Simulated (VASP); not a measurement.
# P: relaxation of cell and atoms with PBE

Crystal: P.

```
P
1.0
     0.00000    1.64165    1.64165
     1.64165    0.00000    1.64165
     1.64165    1.64165    0.00000
P
1
Direct
  0.00000 0.00000 0.00000
```

This isn't the form of P at room conditions, which is orthorhombic.

```
Program                : VASP 6.6.1
Task                   : relaxation of cell and atoms
Functional             : PBE
Potentials or basis    : VASP PAW PBE potentials, release 64 (P)
Cutoff                 : 600 eV
k mesh                 : 20 × 20 × 20
Occupations            : fermi-dirac, width 0.08 eV
Spin                   : no spin polarisation
Target pressure        : 120 GPa
Dipole correction      : no
Further INCAR settings : ALGO = Normal; EDIFF = 1e-07; IBRION = 2; EDIFFG = -0.005; NSW = 32; ISIF = 3
```

| Property | Result |
| --- | --- |
| Relaxed volume | 8.82 Å³/atom |
| Relaxed cell | a = 2.319 Å, b = 2.319 Å, c = 2.319 Å, α = 60.00°, β = 60.00°, γ = 60.00° |
| Space group after relaxing (to 0.1 Å) | Fm-3m (No. 225) |
| Energy change on relaxing (the run minimises the enthalpy) | +22.7 meV/atom |
| Ionic steps | 3 |
| Pressure after relaxing | 120.0 GPa |
| Band gap on the k mesh | zero (an odd number of electrons rules out a gap without spin polarisation) |

Step by step:
```
step  energy change (eV)  largest force (eV/Å)  pressure (GPa)  volume (Å³)
   1              0.0000                0.0000          118.39         8.85
   2              0.0857                0.0000          124.48         8.74
   3              0.0227                0.0000          120.00         8.82
```

Final structure:
```
CELL_PARAMETERS angstrom
0.00000 1.63976 1.63976
1.63976 0.00000 1.63976
1.63976 1.63976 0.00000
ATOMIC_POSITIONS crystal
P 0.00000 0.00000 0.00000
```

Levels at points of the mesh, in eV from the Fermi level:
```tsv
k point	band 1	band 2	band 3	band 4	band 5	band 6
(0.00, 0.00, 0.00)	-22.76	12.52	12.52	12.52	12.73	12.73
(0.50, 0.00, 0.00)	-13.02	-12.95	9.00	9.00	11.07	11.07
(0.50, 0.50, 0.00)	-10.72	-8.70	1.31	1.31	2.14	6.98
```

Run time: 30 s on 1 thread of Oxide Virtual Turin-like Processor, on a shared host, peak memory 0.1 GiB.

Caveat: the cell is relaxed towards a set pressure, so the run minimises the enthalpy, not the energy; an odd number of electrons without spin polarisation forces a metal; a magnetic or distorted state may lie lower.
